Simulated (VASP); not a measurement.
Si16C16Cl (a cell with a defect), 33 atoms in the cell. The cell holds a defect, 33 atoms: a = 6.188 Å, b = 6.188 Å, c = 10.129 Å, α = 90.00°, β = 90.00°, γ = 120.00°. 

| Item | Value |
| --- | --- |
| Program | VASP 6.6.1 |
| Task | single point |
| Functional | PBE |
| Potentials or basis | VASP PAW PBE potentials, release 64 (Si, C, Cl) |
| Cutoff | 520 eV |
| k mesh | 1 × 1 × 1 |
| Occupations | fermi-dirac, width 0.01 eV |
| Spin | no spin polarisation |
| Dipole correction | no |
| Charge | -1 |
| Further INCAR settings | LREAL = Auto; ALGO = Normal; EDIFF = 1e-06; NBANDS = 90; NELECT = 136.0 |

Potentials or basis: VASP PAW PBE potentials, release 64 (Si, C, Cl).

Launch:

```console
$ cat potpaw_PBE.64/Si/POTCAR potpaw_PBE.64/C/POTCAR potpaw_PBE.64/Cl/POTCAR > POTCAR
$ mpirun -np 1 vasp_gam > vasp.out
```

Hardware: 1 thread of Intel(R) Xeon(R) Processor (Emerald Rapids), with other jobs on the host.

Task: How long does it take, and how much memory?

Result: It took 89 s on 1 thread of Intel(R) Xeon(R) Processor (Emerald Rapids) (shared host), peak memory 0.4 GiB. Counts: scf iterations 16, k points 1.
